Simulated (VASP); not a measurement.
## ZrS: single point with LDA

Crystal: ZrS.

```xyz
2
Lattice="0.0000 2.5671 2.5671 2.5671 0.0000 2.5671 2.5671 2.5671 0.0000" Properties=species:S:1:pos:R:3 pbc="T T T"
Zr    0.0000    0.0000    0.0000
S     2.5671    2.5671    2.5671
```

- Program: VASP 6.6.1
- Task: single point
- Functional: LDA
- Potentials or basis: VASP PAW LDA potentials, release 64 (Zr_sv, S)
- Cutoff: 520 eV
- k mesh: 16 × 16 × 16
- Occupations: gaussian, width 0.15 eV
- Spin: no spin polarisation

- Pressure: 0.2 GPa
- Band gap on the k mesh: zero (bands 9 and 10 overlap by 3.12 eV)

Levels at points of the mesh, in eV from the Fermi level:
| k point | band 5 | band 6 | band 7 | band 8 | band 9 | band 10 | band 11 | band 12 | band 13 | band 14 |
| --- | --- | --- | --- | --- | --- | --- | --- | --- | --- | --- |
| (0.00, 0.00, 0.00) | -16.05 | -3.50 | -3.50 | -3.50 | -1.52 | -1.52 | -1.52 | -0.78 | -0.78 | 2.40 |
| (0.50, 0.00, 0.00) | -14.23 | -8.32 | -6.21 | -6.21 | 1.60 | 1.60 | 1.99 | 2.00 | 6.01 | 6.01 |
| (0.50, 0.50, 0.00) | -15.16 | -6.30 | -4.46 | -4.46 | -3.76 | 0.52 | 2.60 | 2.60 | 3.09 | 3.80 |

Run time: 94 s on 1 thread of Oxide Virtual Turin-like Processor, on a shared host, peak memory 0.16 GiB.
